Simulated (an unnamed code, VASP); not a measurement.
## Tl3Cu: VASP beside the unnamed code

```
CELL_PARAMETERS angstrom
4.71583 0.00000 0.00000
0.00000 4.71583 0.00000
0.00000 0.00000 4.71583
ATOMIC_POSITIONS crystal
Tl 0.00000 0.50000 0.50000
Tl 0.50000 0.00000 0.50000
Tl 0.50000 0.50000 0.00000
Cu 0.00000 0.00000 0.00000
```

Alike in both runs: functional PBE; k mesh 10 × 10 × 10; occupations gaussian, width 0.1 eV; no spin polarisation.

The unnamed code relaxed the structure, and its values are those at the end. VASP's run is a single point on that final structure, the one shown.

|  | VASP | unnamed code |
| --- | --- | --- |
| version | VASP 6.6.1 | unnamed code |
| potentials or method | VASP PAW PBE potentials, release 64 (Tl_d, Cu) | scalar-relativistic, plane waves, PAW |
| plane-wave cutoff (eV) | 520 | 420 |
| valence electrons in the cell | 50 | 58 |

|  | VASP | unnamed code | unnamed code less VASP |
| --- | --- | --- | --- |
| gap on the k mesh at the Fermi level (eV) | none | none | - |
| pressure (GPa) | 0.0 | 0.0 | +0.02 |

A gap of «none» marks a metal or a gap that the smearing closes. With one functional, cell and mesh, what is left measures potentials, basis and numerics. VASP's potentials hold 50 valence electrons a cell and the unnamed code's 58, so a difference there can come from the potentials and not from the codes.

Neither program's run includes spin-orbit coupling.

Run times:

- unnamed code: 45 s of wall time on 1 thread of an Arm Neoverse V1, started by `dft run input.yaml --threads 1 --pin off --max-ram 2560MiB --backend cpu --events-out ev --progress --plain --runs-dir out`.

Each run was timed once on a shared host, so it is rough. The unnamed code's time covers its whole relaxation, of 4 steps. The unnamed code was a development build. These times show the scale of the cost.
